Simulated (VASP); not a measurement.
# Hf (P6/mmm) in VASP: further runs

Runs on Hf. Level: PBEsol. Tasks: relaxation of cell and atoms.

Program: VASP 6.6.1. These are calculated values, not measurements. Logs are shortened: lines on timing, memory, paths and dates and some standing lists are left out, and cuts for length are marked.

## 1. The cell of the first run

The structure is hexagonal, space group P6/mmm (No. 191). The conventional cell has a = 4.772 Å, b = 4.772 Å, c = 2.975 Å, α = 90.00°, β = 90.00°, γ = 120.00°. Hf (site symmetry -6m2) has 11 Hf at 2.75 to 3.13 Å within 3.6 Å. Within 3.9 Å of Hf (site symmetry 6/mmm) lie 14 Hf at 2.98 to 3.13 Å.

This isn't the form of Hf at room conditions, which is hcp.

## 2. Relaxation of cell and atoms, PBEsol, target pressure 1e-06 GPa, at which the enthalpy is minimised

File INCAR:

```
SYSTEM = Hf
PREC = Accurate
ENCUT = 500
EDIFF = 1E-7
ISMEAR = 0
SIGMA = 0.1
LREAL = .False.
LASPH = .True.
NELM = 120
ALGO = Normal
ISIF = 3
LWAVE = .False.
LCHARG = .False.
GGA = PS
IBRION = 2
NSW = 70
EDIFFG = -0.004
PSTRESS = 9.999999999999999e-06
GGA_COMPAT = .False.
NELMIN = 4
```

File KPOINTS:

```
regular mesh
0
Gamma
  12 12 16
  0 0 0
```

File POSCAR:

```
Hf
1.0
    4.7717568986      0.0000000000      0.0000000000
   -2.3858784493      4.1324626948      0.0000000000
    0.0000000000      0.0000000000      2.9753852600
Hf
3
Direct
    0.6666666667      0.3333333333      0.5000000000
    0.3333333333      0.6666666667      0.5000000000
    0.0000000000      0.0000000000      0.0000000000
```

Potentials or basis: VASP PAW PBE potentials, release 64 (Hf_pv).

Launch:

```sh
> cat potpaw_PBE.64/Hf_pv/POTCAR > POTCAR
> mpirun -np 1 vasp_std > vasp.out
```

OUTCAR:

```text
SYSTEM = Hf
   PREC = Accurate
   ENCUT = 500
   EDIFF = 1E-7
   ISMEAR = 0
   LREAL = .False.
   LASPH = .True.
   NELM = 120
   ISIF = 3
   GGA = PS
   IBRION = 2
   NSW = 70
   EDIFFG = -0.004
   PSTRESS = 9.999999999999999e-06
   NELMIN = 4

 ion  position               nearest neighbor table
   1  0.667  0.333  0.500-   2 2.75   2 2.75   2 2.75   3 3.13   3 3.13   3 3.13   3 3.13   3 3.13
                             3 3.13
   2  0.333  0.667  0.500-   1 2.75   1 2.75   1 2.75   3 3.13   3 3.13   3 3.13   3 3.13   3 3.13
                             3 3.13
   3  0.000  0.000  0.000-   1 3.13   2 3.13   1 3.13   2 3.13   2 3.13   2 3.13   1 3.13   1 3.13
                             1 3.13   1 3.13   2 3.13   2 3.13

  LATTYP: Found a hexagonal cell.
 ALAT       =     4.7717568986
 C/A-ratio  =     0.6235408306

  Lattice vectors:

 A1 = (   4.7717568986,   0.0000000000,   0.0000000000)
 A2 = (  -2.3858784493,   4.1324626948,   0.0000000000)
 A3 = (   0.0000000000,   0.0000000000,   2.9753852600)

Analysis of symmetry for initial positions (statically):
=====================================================================
 Subroutine PRICEL returns:
 Original cell was already a primitive cell.

 Routine SETGRP: Setting up the symmetry group for a
 hexagonal supercell.

 Subroutine GETGRP returns: Found 24 space group operations
 (whereof 24 operations were pure point group operations)
 out of a pool of 24 trial point group operations.

The static configuration has the point symmetry D_6h.

Analysis of symmetry for dynamics (positions and initial velocities):
=====================================================================
 Subroutine PRICEL returns:
 Original cell was already a primitive cell.

 Routine SETGRP: Setting up the symmetry group for a
 hexagonal supercell.

 Subroutine GETGRP returns: Found 24 space group operations
 (whereof 24 operations were pure point group operations)
 out of a pool of 24 trial point group operations.

The dynamic configuration has the point symmetry D_6h.

 Subroutine INISYM returns: Found 24 space group operations
 (whereof 24 operations are pure point group operations),
 and found     1 'primitive' translations

----------------------------------------------------------------------------------------

                                     Primitive cell

  volume of cell :      58.6719

  direct lattice vectors                    reciprocal lattice vectors
     4.771756899  0.000000000  0.000000000     0.209566418  0.120993228  0.000000000
    -2.385878449  4.132462695  0.000000000     0.000000000  0.241986455  0.000000000
     0.000000000  0.000000000  2.975385260     0.000000000  0.000000000  0.336090930

  length of vectors
     4.771756899  4.771756899  2.975385260     0.241986455  0.241986455  0.336090930

  position of ions in fractional coordinates (direct lattice)
     0.666666667  0.333333333  0.500000000
     0.333333333  0.666666667  0.500000000
     0.000000000  0.000000000  0.000000000

  ion indices of the primitive-cell ions
   primitive index   ion index
                 1           1
                 2           2
                 3           3

----------------------------------------------------------------------------------------

 KPOINTS: regular mesh

Automatic generation of k-mesh.
 Grid dimensions read from file:
 generate k-points for:   12   12   16

 Generating k-lattice:

  Cartesian coordinates                     Fractional coordinates (reciprocal lattice)
     0.017463868  0.010082769  0.000000000     0.083333333 -0.000000000  0.000000000
     0.000000000  0.020165538  0.000000000     0.000000000  0.083333333  0.000000000
     0.000000000  0.000000000  0.021005683     0.000000000  0.000000000  0.062500000

  Length of vectors
     0.020165538  0.020165538  0.021005683

  Shift w.r.t. Gamma in fractional coordinates (k-lattice)
     0.000000000  0.000000000  0.000000000

 Subroutine IBZKPT returns following result:
 ===========================================

 Found    171 irreducible k-points:

 Following reciprocal coordinates:
            Coordinates               Weight
  0.000000  0.000000  0.000000      1.000000
  0.083333 -0.000000  0.000000      6.000000
  0.166667 -0.000000  0.000000      6.000000
  0.250000 -0.000000  0.000000      6.000000
  0.333333 -0.000000  0.000000      6.000000
  0.416667 -0.000000  0.000000      6.000000
[... 16 lines left out ...]
  0.250000 -0.000000  0.062500     12.000000
  0.333333 -0.000000  0.062500     12.000000
 [... further k-points ...]
   k-points           NKPTS =    171   k-points in BZ     NKDIM =    171   number of bands    NBANDS=     19
   number of dos      NEDOS =    301   number of ions     NIONS =      3
   total plane-waves  NPLWV =  31104
   dimension x,y,z NGX =    36 NGY =   36 NGZ =   24
   dimension x,y,z NGXF=    72 NGYF=   72 NGZF=   48
   ions per type =               3
   NGX,Y,Z   is equivalent  to a cutoff of  12.54, 12.54, 13.41 a.u.
   NGXF,Y,Z  is equivalent  to a cutoff of  25.08, 25.08, 26.82 a.u.
 SYSTEM =  Hf
   PREC   = accura    normal or accurate (medium, high low for compatibility)
   ISTART =      0    job   : 0-new  1-cont  2-samecut
   ICHARG =      2    charge: 1-file 2-atom 10-const
   ISPIN  =      1    spin polarized calculation?
   LNONCOLLINEAR =      F non collinear calculations
   LSORBIT =      F    spin-orbit coupling
   LASPH  =      T    aspherical Exc in radial PAW
   ENCUT  =  500.0 eV  36.75 Ry    6.06 a.u.   8.70  8.70  5.42*2*pi/ulx,y,z
   NELM   =    120;   NELMIN=  4; NELMDL= -5     # of ELM steps
   EDIFF  = 0.1E-06   stopping-criterion for ELM
   LREAL  =      F    real-space projection
   EDIFFG = -.4E-02   stopping-criterion for IOM
   NSW    =     70    number of steps for IOM
   IBRION =      2    ionic relax: 0-MD 1-quasi-New 2-CG
   NFREE  =      1    steps in history (QN), initial steepest desc. (CG)
   ISIF   =      3    stress and relaxation
   ISYM   =      2    0-nonsym 1-usesym 2-fastsym
   POTIM  = 0.5000    time-step for ionic-motion
   TEBEG  =    0.0;   TEEND  =   0.0 temperature during run
   PSTRESS=    0.0 pullay stress
   NELECT =      30.0000    total number of electrons
   NUPDOWN=      -1.0000    fix difference up-down
   EMIN   =  10.00;   EMAX   =-10.00  energy-range for DOS
   EFERMI =   0.00;   METHOD = LEGACY
   ISMEAR =     0;   SIGMA  =   0.10  broadening in eV -4-tet -1-fermi 0-gaus
   EFERMI_NEDOS =   21; number of points for ismear=-14 and -15
   IALGO  =     38    algorithm
   IMIX   =      4    mixing-type and parameters
     AMIX     =   0.40;   BMIX     =  1.00
     AMIX_MAG =   1.60;   BMIX_MAG =  1.00
  volume/ion in A,a.u.               =      19.56       131.98
  Fermi-wavevector in a.u.,A,eV,Ry     =   1.309097  2.473834 23.316773  1.713734
  Thomas-Fermi vector in A             =   2.439719
   LORBIT       =      0    0 simple, 1 ext, 2 COOP (PROOUT), +10 PAW based schemes
   GGA     = PS    functional components
   LHFCALC =     F    Hartree Fock is set to
   AEXX    =    0.0000 exact exchange contribution
   IVDW    =     0    specifies the selected vdW correction
   LEPSILON=     F    determine dielectric tensor
   LRPA    =     F    only Hartree local field effects (RPA)
 conjugate gradient relaxation of ions
 non-spin polarized calculation
 Gauss-broadening in eV      SIGMA  =   0.10
  energy-cutoff  :      500.00
  volume of cell :       58.67
 maximum number of plane-waves:      1517
 NGX is ok and might be reduce to    36

--------------------------------------- Ionic step        1  -------------------------------------------

 number of electron      30.0000000 magnetization

 Free energy of the ion-electron system (eV)
  ---------------------------------------------------
  ext. energy  EPLUGINS =         0.00000000
  ---------------------------------------------------
  free energy    TOTEN  =       -31.23464458 eV

  energy without entropy =      -31.22409528  energy(sigma->0) =      -31.22936993

------------------------ aborting loop because EDIFF is reached ----------------------------------------

  FORCE on cell =-STRESS in cart. coord.  units (eV):
  Direction    XX          YY          ZZ          XY          YZ          ZX
  --------------------------------------------------------------------------------------
  -------------------------------------------------------------------------------------
  Total        4.2096617      4.2096617      4.3125936      0.0000000      0.0000000      0.0000000
  in kB      114.9548549    114.9548549    117.7656554      0.0000000      0.0000000      0.0000000
  external PRESSURE =     115.8917784 kB  Pullay stress =       0.0000100 kB
[... 297 lines left out ...]
  enthalpy is  TOTEN    =       -31.4124997548 eV   P V=        0.0000003994

--------------------------------------- Ionic step        9  -------------------------------------------

 number of electron      29.9999997 magnetization

 Free energy of the ion-electron system (eV)
  ---------------------------------------------------
  ext. energy  EPLUGINS =         0.00000000
  ---------------------------------------------------
  free energy    TOTEN  =       -31.41252950 eV

  energy without entropy =      -31.40082593  energy(sigma->0) =      -31.40667772

 E-fermi :   4.9029     XC(G=0): -11.6147

 val. band max:        4.9022245892   @ k =   0.3333   0.3333   0.3125
 cond. band min:       4.9045896848   @ k =   0.3333   0.1667   0.4375
 fundamental gap:      0.0023650956
 Fermi energy:         4.9029168241

 k-point     1 :       0.0000    0.0000    0.0000
  band No.  band energies     occupation
      1     -25.6895      2.00000
      2     -25.6895      2.00000
      3     -25.6624      2.00000
      4     -25.6624      2.00000
      5     -25.2419      2.00000
      6     -24.9757      2.00000
[... 11 lines left out ...]
     18       7.0883      0.00000
     19       7.0883      0.00000
[... 489 lines left out ...]
      3     -25.4088      2.00000
      4     -25.4079      2.00000
      5     -25.2232      2.00000
      6     -25.0269      2.00000
[... 11 lines left out ...]
     18       5.9518      0.00000
     19       6.6380      0.00000

 [... further k-points ...]
[... 5 lines left out ...]
  --------------------------------------------------------------------------------------
  -------------------------------------------------------------------------------------
  Total        0.0012478      0.0012478      0.0013342      0.0000000     -0.0000000     -0.0000000
  in kB        0.0312777      0.0312777      0.0334432      0.0000000     -0.0000000     -0.0000000
  external PRESSURE =       0.0319895 kB  Pullay stress =       0.0000100 kB
[... 18 lines left out ...]
  FREE ENERGIE OF THE ION-ELECTRON SYSTEM (eV)
  ---------------------------------------------------
  free  energy   TOTEN  =       -31.4125295029 eV

  energy  without entropy=      -31.4008259281  energy(sigma->0) =      -31.40667772

  enthalpy is  TOTEN    =       -31.4125291039 eV   P V=        0.0000003989

 reached required accuracy - stopping structural energy minimisation
```

Run time: 17 min. Hardware: 1 thread of Oxide Virtual Turin-like, shared host; peak memory 0.26 GiB.

What came out:

- Free energy: -31.4125 eV
- Relaxed volume: 21.31 Å³/atom
- Relaxed cell: a = 4.912 Å, b = 4.912 Å, c = 3.059 Å, α = 90.00°, β = 90.00°, γ = 120.00°
- Space group after relaxing (to 0.1 Å): P6/mmm (No. 191)
- Energy change on relaxing (the run minimises the enthalpy): -59.3 meV/atom
- Ionic steps: 9
- Pressure after relaxing: 0.0 GPa
- Band gap on the k mesh: zero (bands 15 and 16 overlap by 0.98 eV)

The path:
| step | energy change (eV) | largest force (eV/Å) | pressure (GPa) | volume (Å³) |
| --- | --- | --- | --- | --- |
| 1 | 0.0000 | 0.0000 | 11.59 | 58.67 |
| 2 | 0.0991 | 0.0000 | -10.68 | 71.52 |
| 3 | -0.1777 | 0.0000 | -0.24 | 64.05 |
| 4 | -0.1778 | 0.0000 | -0.01 | 63.93 |
| 5 | -0.1777 | 0.0000 | 0.18 | 63.82 |
| 6 | -0.1778 | 0.0000 | 0.17 | 63.83 |
| 7 | -0.1778 | 0.0000 | 0.17 | 63.82 |
| 8 | -0.1779 | 0.0000 | -0.13 | 63.99 |
| 9 | -0.1779 | 0.0000 | 0.00 | 63.92 |

Final structure:
```yaml
crystal:
  lattice:
    - [4.91179, 0.00000, 0.00000]
    - [-2.45589, 4.25373, 0.00000]
    - [0.00000, 0.00000, 3.05927]
  atoms:
    - { symbol: Hf, position: [0.66667, 0.33333, 0.50000] }
    - { symbol: Hf, position: [0.33333, 0.66667, 0.50000] }
    - { symbol: Hf, position: [0.00000, 0.00000, 0.00000] }
```

Levels at points of the mesh, in eV from the Fermi level:
```
           k point  band 11  band 12  band 13  band 14  band 15  band 16  band 17  band 18  band 19
(0.00, 0.00, 0.00)    -2.62    -0.62    -0.62    -0.62    -0.58    -0.58     1.13     2.19     2.19
(0.50, 0.00, 0.00)    -4.52    -3.65    -0.51    -0.46    -0.38     0.17     0.89     1.24     1.58
(0.00, 0.00, 0.50)    -2.66    -2.66    -2.17    -1.98    -1.98     1.42     1.42     2.09     2.09
(0.50, 0.00, 0.50)    -3.03    -2.10    -1.48    -0.81    -0.68     0.57     0.63     1.13     1.74
```

Caveat: the cell is relaxed towards a set pressure, so the run minimises the enthalpy, not the energy; the PAW data sets were made with another functional, which shifts forces and pressure a little; spin-orbit coupling is left out, which moves the levels of the heavy elements.

## 3. Relaxation of cell and atoms, PBEsol, target pressure 1e-06 GPa, at which the enthalpy is minimised

This run uses another cell than the first one, of 21.38 Å³/atom.

File INCAR:

```
SYSTEM = Hf
ALGO = Normal ; EDIFF = 1E-7
EDIFFG = -0.004 ; ENCUT = 500
GGA = PS ; GGA_COMPAT = .False.
IBRION = 2 ; ISIF = 3
ISMEAR = 0 ; LASPH = .True.
LCHARG = .False. ; LREAL = .False.
LWAVE = .False. ; NELM = 120
NELMIN = 4 ; NSW = 70
PREC = Accurate ; PSTRESS = 9.999999999999999e-06
SIGMA = 0.1
```

File KPOINTS:

```
k-points
0
Gamma
  12 12 16
  0 0 0
```

File POSCAR:

```
Hf
1.0
    4.9194459530      0.0000000000      0.0000000000
   -2.4597229765      4.2603651679      0.0000000000
    0.0000000000      0.0000000000      3.0608658001
Hf
3
Direct
    0.6666666667      0.3333333333      0.5000000000
    0.3333333333      0.6666666667      0.5000000000
    0.0000000000      0.0000000000      0.0000000000
```

Potentials or basis: VASP PAW PBE potentials, release 64 (Hf_pv).

Launch:

```sh
> cat potpaw_PBE.64/Hf_pv/POTCAR > POTCAR
> mpirun -np 1 vasp_std > vasp.out
```

It took 9.9 min on 1 thread of Oxide Virtual Turin-like, shared host; peak memory 0.27 GiB.

The run converged. Its results:

```yaml
Free_energy: -31.4141 eV
Relaxed_volume: 21.31 Å³/atom
Relaxed_cell: a = 4.912 Å, b = 4.912 Å, c = 3.060 Å, α = 90.00°, β = 90.00°, γ = 120.00°
Space_group_after_relaxing_to_0.1_Å: P6/mmm (No. 191)
Energy_change_on_relaxing_the_run_minimises_the_enthalpy: -0.1 meV/atom
Ionic_steps: 5
Pressure_after_relaxing: 0.0 GPa
Band_gap_on_the_k_mesh: zero (bands 15 and 16 overlap by 0.98 eV)
```

Step by step:
```
step  energy change (eV)  largest force (eV/Å)  pressure (GPa)  volume (Å³)
   1              0.0000                0.0000           -0.40        64.15
   2              0.0001                0.0000            0.49        63.66
   3             -0.0003                0.0000            0.01        63.92
   4             -0.0003                0.0000            0.01        63.93
   5             -0.0003                0.0000           -0.01        63.93
```

Final structure:
```xyz
3
Lattice="4.9121 0.0000 0.0000 -2.4560 4.2540 0.0000 0.0000 0.0000 3.0596" Properties=species:S:1:pos:R:3 pbc="T T T"
Hf    2.4560    1.4180    1.5298
Hf    0.0000    2.8360    1.5298
Hf    2.4560    4.2540    3.0596
```

Levels at points of the mesh, in eV from the Fermi level:
```tsv
k point	band 13	band 14	band 15	band 16	band 17	band 18
(0.00, 0.00, 0.00)	-0.62	-0.62	-0.58	-0.58	1.13	2.19
(0.50, 0.00, 0.00)	-0.51	-0.46	-0.38	0.17	0.89	1.24
(0.00, 0.00, 0.50)	-2.17	-1.98	-1.98	1.42	1.42	2.09
(0.50, 0.00, 0.50)	-1.48	-0.81	-0.68	0.57	0.63	1.12
```

Caveat: the cell is relaxed towards a set pressure, so the run minimises the enthalpy, not the energy; the PAW data sets were made with another functional, which shifts forces and pressure a little; spin-orbit coupling is left out, which moves the levels of the heavy elements.
